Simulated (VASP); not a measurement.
# BeTe (F-43m) in VASP: elastic constants with r2SCAN

Aim: the elastic constants of BeTe with r2SCAN.

Program: VASP 6.6.1. These are calculated values, not measurements. Logs are shortened: lines on timing, memory, paths and dates and some standing lists are left out, and cuts for length are marked.

### Step 1. The cell of the first run

The structure is cubic, space group F-43m (No. 216). The conventional cell has a = 5.540 Å, b = 5.540 Å, c = 5.540 Å, α = 90.00°, β = 90.00°, γ = 90.00°. Te (site symmetry -43m) has 4 Be at 2.40 Å within 3.2 Å. Be (site symmetry -43m) has 4 Te at 2.40 Å within 3.2 Å.

### Step 2. Elastic constants, r2SCAN

The input, INCAR:

```
ALGO = Normal ; EDIFF = 1E-8
ENCUT = 600 ; IBRION = 6
ISIF = 3 ; ISMEAR = 0
LASPH = True ; LCHARG = False
LMIXTAU = True ; LREAL = False
LWAVE = False ; METAGGA = R2SCAN
NBANDS = 11 ; NELM = 100
NFREE = 2 ; NSW = 1
POTIM = 0.015 ; PREC = Accurate
SIGMA = 0.01
```

The input, KPOINTS:

```
k-points
0
Gamma
  7 7 7
```

The input, POSCAR:

```
BeTe
1.0
    0.0000000000      2.7700000000      2.7700000000
    2.7700000000      0.0000000000      2.7700000000
    2.7700000000      2.7700000000      0.0000000000
Te Be
1 1
Direct
    0.7500000000      0.7500000000      0.7500000000
    0.0000000000      0.0000000000      0.0000000000
```

Potentials or basis: VASP PAW PBE potentials, release 64 (Te, Be).

Started as:

```sh
$ cat potpaw_PBE.64/Te/POTCAR potpaw_PBE.64/Be/POTCAR > POTCAR
$ mpirun -np 1 vasp_std > vasp.out
```

OUTCAR:

```text
EDIFF = 1E-8
   ENCUT = 600
   IBRION = 6
   ISIF = 3
   ISMEAR = 0
   LASPH = True
   LREAL = False
   METAGGA = R2SCAN
   NELM = 100
   NFREE = 2
   NSW = 1
   POTIM = 0.015
   PREC = Accurate

 ion  position               nearest neighbor table
   1  0.750  0.750  0.750-   2 2.40   2 2.40   2 2.40   2 2.40
   2  0.000  0.000  0.000-   1 2.40   1 2.40   1 2.40   1 2.40

  LATTYP: Found a face centered cubic cell.
 ALAT       =     5.5400000000

  Lattice vectors:

 A1 = (   0.0000000000,   2.7700000000,   2.7700000000)
 A2 = (   2.7700000000,   0.0000000000,   2.7700000000)
 A3 = (   2.7700000000,   2.7700000000,   0.0000000000)

Analysis of symmetry for initial positions (statically):
=====================================================================
 Subroutine PRICEL returns:
 Original cell was already a primitive cell.

 Routine SETGRP: Setting up the symmetry group for a
 face centered cubic supercell.

 Subroutine GETGRP returns: Found 24 space group operations
 (whereof 24 operations were pure point group operations)
 out of a pool of 48 trial point group operations.

The static configuration has the point symmetry T_d .

Analysis of symmetry for dynamics (positions and initial velocities):
=====================================================================
 Subroutine PRICEL returns:
 Original cell was already a primitive cell.

 Routine SETGRP: Setting up the symmetry group for a
 face centered cubic supercell.

 Subroutine GETGRP returns: Found 24 space group operations
 (whereof 24 operations were pure point group operations)
 out of a pool of 48 trial point group operations.

The dynamic configuration has the point symmetry T_d .

 Subroutine INISYM returns: Found 24 space group operations
 (whereof 24 operations are pure point group operations),
 and found     1 'primitive' translations

----------------------------------------------------------------------------------------

                                     Primitive cell

  volume of cell :      42.5079

  direct lattice vectors                    reciprocal lattice vectors
     0.000000000  2.770000000  2.770000000    -0.180505415  0.180505415  0.180505415
     2.770000000  0.000000000  2.770000000     0.180505415 -0.180505415  0.180505415
     2.770000000  2.770000000  0.000000000     0.180505415  0.180505415 -0.180505415

  length of vectors
     3.917371568  3.917371568  3.917371568     0.312644550  0.312644550  0.312644550

  position of ions in fractional coordinates (direct lattice)
     0.750000000  0.750000000  0.750000000
     0.000000000  0.000000000  0.000000000

  ion indices of the primitive-cell ions
   primitive index   ion index
                 1           1
                 2           2

----------------------------------------------------------------------------------------

 KPOINTS: k-points

Automatic generation of k-mesh.
 Grid dimensions read from file:
 generate k-points for:    7    7    7

 Generating k-lattice:

  Cartesian coordinates                     Fractional coordinates (reciprocal lattice)
    -0.025786488  0.025786488  0.025786488     0.142857143  0.000000000  0.000000000
     0.025786488 -0.025786488  0.025786488     0.000000000  0.142857143  0.000000000
     0.025786488  0.025786488 -0.025786488     0.000000000  0.000000000  0.142857143

  Length of vectors
     0.044663507  0.044663507  0.044663507

  Shift w.r.t. Gamma in fractional coordinates (k-lattice)
     0.000000000  0.000000000  0.000000000

 Subroutine IBZKPT returns following result:
 ===========================================

 Found     20 irreducible k-points:

 Following reciprocal coordinates:
            Coordinates               Weight
  0.000000  0.000000  0.000000      1.000000
  0.142857  0.000000  0.000000      8.000000
  0.285714  0.000000  0.000000      8.000000
  0.428571  0.000000  0.000000      8.000000
  0.142857  0.142857  0.000000      6.000000
  0.285714  0.142857  0.000000     24.000000
[... 51 lines left out ...]
     AMIX     =   0.40;   BMIX     =  1.00
     AMIX_MAG =   1.60;   BMIX_MAG =  1.00
  volume/ion in A,a.u.               =      21.25       143.43
  Fermi-wavevector in a.u.,A,eV,Ry     =   0.938170  1.772885 11.975354  0.880164
  Thomas-Fermi vector in A             =   2.065355
   LORBIT       =      0    0 simple, 1 ext, 2 COOP (PROOUT), +10 PAW based schemes
   METAGGA = R2SCAN    functional components
   LHFCALC =     F    Hartree Fock is set to
   AEXX    =    0.0000 exact exchange contribution
   IVDW    =     0    specifies the selected vdW correction
   LEPSILON=     F    determine dielectric tensor
   LRPA    =     F    only Hartree local field effects (RPA)
 finite differences with symmetry
 non-spin polarized calculation
 Gauss-broadening in eV      SIGMA  =   0.01
  energy-cutoff  :      600.00
  volume of cell :       42.51
 maximum number of plane-waves:      1430
   NGX = 15   NGY = 15   NGZ = 15

--------------------------------------- Ionic step        1  -------------------------------------------

 number of electron       8.0000000 magnetization

 Free energy of the ion-electron system (eV)
  ---------------------------------------------------
  ext. energy  EPLUGINS =         0.00000000
  ---------------------------------------------------
  free energy    TOTEN  =       -30.64596912 eV

  energy without entropy =      -30.64596912  energy(sigma->0) =      -30.64596912

------------------------ aborting loop because EDIFF is reached ----------------------------------------

  FORCE on cell =-STRESS in cart. coord.  units (eV):
  Direction    XX          YY          ZZ          XY          YZ          ZX
  --------------------------------------------------------------------------------------
  -------------------------------------------------------------------------------------
  Total        1.1846043      1.1846043      1.1846043      0.0000000      0.0000000     -0.0000000
  in kB       44.6492916     44.6492916     44.6492916      0.0000000      0.0000000     -0.0000000
  external PRESSURE =      44.6492916 kB  Pullay stress =       0.0000000 kB
[... 89 lines left out ...]
  FREE ENERGIE OF THE ION-ELECTRON SYSTEM (eV)
  ---------------------------------------------------
  free  energy   TOTEN  =       -30.6245846760 eV

  energy  without entropy=      -30.6245846760  energy(sigma->0) =      -30.62458468

[... ionic steps 4 to 14 ...]

--------------------------------------- Ionic step       15  -------------------------------------------

 number of electron       8.0000000 magnetization

------------------------ aborting loop because EDIFF is reached ----------------------------------------
[... 67 lines left out ...]
--------------------------------------- Ionic step       17  -------------------------------------------

 number of electron       8.0000000 magnetization

 Free energy of the ion-electron system (eV)
  ---------------------------------------------------
  ext. energy  EPLUGINS =         0.00000000
  ---------------------------------------------------
  free energy    TOTEN  =       -30.64510244 eV

  energy without entropy =      -30.64510244  energy(sigma->0) =      -30.64510244

 E-fermi :   5.6636     XC(G=0):  -9.6873

 val. band max:        5.5641550125   @ k =   0.0000   0.0000   0.0000
 cond. band min:       7.7793834939   @ k =   0.0000   0.4286   0.4286
 fundamental gap:      2.2152284813
 Fermi energy:         5.6636276738

 k-point     1 :       0.0000    0.0000    0.0000
  band No.  band energies     occupation
      1      -7.6291      2.00000
      2       5.4651      2.00000
      3       5.5157      2.00000
      4       5.5642      2.00000
      5       9.4445      0.00000
      6       9.4727      0.00000
      7       9.5034      0.00000
      8      10.4218      0.00000
      9      14.6429      0.00000
     10      16.3556      0.00000
     11      16.3559      0.00000
[... 309 lines left out ...]
 k-point    24 :       0.0000    0.1429    0.1429
  band No.  band energies     occupation
      1      -7.3362      2.00000
      2       4.1300      2.00000
      3       4.5726      2.00000
      4       4.6421      2.00000
      5       8.9830      0.00000
      6      10.8051      0.00000
      7      10.8361      0.00000
      8      11.4076      0.00000
      9      14.1239      0.00000
     10      15.7305      0.00000
     11      16.7005      0.00000

 [... further k-points ...]

------------------------ aborting loop because EDIFF is reached ----------------------------------------

  FORCE on cell =-STRESS in cart. coord.  units (eV):
  Direction    XX          YY          ZZ          XY          YZ          ZX
  --------------------------------------------------------------------------------------
  -------------------------------------------------------------------------------------
  Total        1.1851531      1.1869547      1.1869547      0.0000000      0.0885431      0.0000000
  in kB       44.6699768     44.7378837     44.7378837      0.0000000      3.3373076      0.0000000
  external PRESSURE =      44.7152481 kB  Pullay stress =       0.0000000 kB
[... 17 lines left out ...]
  FREE ENERGIE OF THE ION-ELECTRON SYSTEM (eV)
  ---------------------------------------------------
  free  energy   TOTEN  =       -30.6451024441 eV

  energy  without entropy=      -30.6451024441  energy(sigma->0) =      -30.64510244

 INTERNAL STRAIN TENSORS FROM STRAINED CELLS
 ============================================

 INTERNAL STRAIN TENSOR FOR ION    1 for displacements in x,y,z  (eV/Angst):
          X           Y           Z          XY          YZ          ZX
  --------------------------------------------------------------------------------
  x    -0.00000    -0.00000    -0.00000     0.00000     5.90510    -0.00000
  y     0.00000     0.00000    -0.00000     0.00000    -0.00000     5.90515
  z    -0.00000    -0.00000    -0.00000     5.90481     0.00000    -0.00000

 INTERNAL STRAIN TENSORS FROM DISPLACED ATOMS
 ============================================

 INTERNAL STRAIN TENSOR FOR ION    1 for displacements in x,y,z  (eV/Angst):
          X           Y           Z          XY          YZ          ZX
  --------------------------------------------------------------------------------
  x     0.00000    -0.00000    -0.00000     0.00000     5.91354     0.00000
  y     0.00000    -0.00000     0.00000     0.00000     0.00000     5.91354
  z    -0.00000    -0.00000     0.00000     5.91354     0.00000     0.00000

 INTERNAL STRAIN TENSOR FOR ION    2 for displacements in x,y,z  (eV/Angst):
          X           Y           Z          XY          YZ          ZX
  --------------------------------------------------------------------------------
  x     0.00000     0.00000     0.00000     0.00000    -5.90312     0.00000
  y     0.00000     0.00000     0.00000     0.00000     0.00000    -5.90312
  z     0.00000     0.00000     0.00000    -5.90312     0.00000     0.00000

 Eigenvectors and eigenvalues of the dynamical matrix
 ----------------------------------------------------

   1 f  =   14.959016 THz    93.990272 2PiTHz  498.979076 cm-1    61.865493 meV
             X         Y         Z           dx          dy          dz
      4.155000  4.155000  4.155000     0.000000    0.257147    0.000000
      0.000000  0.000000  0.000000     0.000000   -0.966372    0.000000
[... 21 lines left out ...]
   6 f/i=    0.004510 THz     0.028337 2PiTHz    0.150436 cm-1     0.018652 meV
             X         Y         Z           dx          dy          dz
      4.155000  4.155000  4.155000     0.000000    0.000000    0.966372
      0.000000  0.000000  0.000000     0.000000    0.000000    0.257147

--------------------------------------------------------------------------------------------------------

 ELASTIC MODULI CONTR FROM IONIC RELAXATION (kBar)
 Direction    XX          YY          ZZ          XY          YZ          ZX
 --------------------------------------------------------------------------------
 XX          -0.0000      0.0000      0.0000      0.0000     -0.0000     -0.0000
 YY           0.0000     -0.0000      0.0000      0.0000      0.0000      0.0000
 ZZ           0.0000      0.0000     -0.0000     -0.0000      0.0000     -0.0000
 XY           0.0000      0.0000     -0.0000   -170.5221      0.0000      0.0000
 YZ          -0.0000      0.0000      0.0000      0.0000   -170.5221      0.0000
 ZX          -0.0000      0.0000     -0.0000      0.0000      0.0000   -170.5221
 --------------------------------------------------------------------------------

 TOTAL ELASTIC MODULI (kBar)
 Direction    XX          YY          ZZ          XY          YZ          ZX
 --------------------------------------------------------------------------------
 XX        1159.0267    501.0815    501.0815      0.0000     -0.0000     -0.0000
 YY         501.0815   1159.0267    501.0815      0.0000      0.0000      0.0000
 ZZ         501.0815    501.0815   1159.0267     -0.0000     -0.0000     -0.0000
 XY           0.0000      0.0000     -0.0000    583.5815      0.0000      0.0000
 YZ          -0.0000      0.0000     -0.0000      0.0000    583.5815      0.0000
 ZX          -0.0000      0.0000     -0.0000      0.0000      0.0000    583.5815
 --------------------------------------------------------------------------------
```

Run time: 18 min. Hardware: 1 thread of Intel Xeon 6975P-C (Granite Rapids), shared host; peak memory 0.25 GiB.

Results:

```yaml
Elastic_constants_C11_C12_C44: 120, 55, 58 GPa
Voigt_bulk_modulus: 77 GPa
Highest_phonon_frequency_at_Γ_LO-TO_splitting_left_out: 499 cm⁻¹
```

Phonon frequencies in cm⁻¹ (negative: imaginary):
| q point | frequencies |
| --- | --- |
| (0.000, 0.000, 0.000) | 0 0 0 499 499 499 |

Elastic tensor in Voigt notation (GPa, in the Cartesian axes of the cell as first typed):
```
120  55  55   0   0   0
 55 120  55   0   0   0
 55  55 120   0   0   0
  0   0   0  58   0   0
  0   0   0   0  58   0
  0   0   0   0   0  58
```

Clamped-ion elastic tensor (GPa):
```
120  55  55   0   0   0
 55 120  55   0   0   0
 55  55 120   0   0   0
  0   0   0  75   0   0
  0   0   0   0  75   0
  0   0   0   0   0  75
```

On the elastic constants: the cell is under a pressure of 4.5 GPa, the mean of the first three numbers on the first "in kB" line of OUTCAR. With IBRION = 6, VASP's tables follow a convention in which the nine constants of the upper-left block (C11, C12, …, C33) lack the cell's pressure, while stability, moduli and sound speeds follow from the slopes of stress against strain, which include it. So 4.5 GPa was added to those nine, and the others, such as C44, are unchanged. That makes C11 120 GPa in place of 116, and the Voigt bulk modulus 77 GPa in place of 72. The table in the OUTCAR excerpt is as VASP printed it.

Caveat: the cell is under stress, which shifts elastic constants; the PAW data sets were made with another functional, which shifts forces and pressure a little; spin-orbit coupling is left out, which moves the levels of the heavy elements.
